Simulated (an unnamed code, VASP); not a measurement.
Two plane-wave programs on TaN

```
Ta N
1.0
     0.00000    2.21132    2.21132
     2.21132    0.00000    2.21132
     2.21132    2.21132    0.00000
Ta N
1 1
Direct
  0.50000 0.50000 0.50000
  0.00000 0.00000 0.00000
```

Alike in both runs: functional r2SCAN; k mesh 10 × 10 × 10; occupations fermi-dirac, width 0.05 eV; no spin polarisation; Hubbard terms Ta d U = 6.0 eV.

|  | VASP | unnamed code |
| --- | --- | --- |
| version | VASP 6.6.1 | unnamed code |
| potentials or method | VASP PAW PBE potentials, release 64 (Ta_sv_GW, N_h) | unnamed-code PAW |
| plane-wave cutoff (eV) | 1460 | 500 |
| valence electrons in the cell | 18 | 18 |
| task | single point | projected density of states |

|  | VASP | unnamed code | unnamed code less VASP |
| --- | --- | --- | --- |
| gap on the k mesh at the Fermi level (eV) | none | none | - |
| pressure (GPa) | 11.9 | -0.1 | -11.98 |

VASP's potentials were made for PBE, not for r2SCAN. The programs project onto different local orbitals, so the same U acts differently, and such runs can settle in different states. A gap of «none» marks a metal or a gap that the smearing closes.

Neither program's run includes spin-orbit coupling.

Run times:

|  | VASP | unnamed code |
| --- | --- | --- |
| wall time | not given | 2.9 s |
| run on | 1 core | 2 threads |
| processor | Intel Xeon 6975P-C (Granite Rapids) | Intel Xeon Platinum 8375C (Ice Lake) |
| launch command | `mpirun -np 1 vasp_std > vasp.out` | `dft run input.yaml --threads 2 --pin off --max-ram 5632MiB --backend cpu --events-out ev --progress --plain --runs-dir out` |

Each run was timed once on a shared host, so it is rough. A run may also have computed things that aren't shown. The unnamed code was a development build.
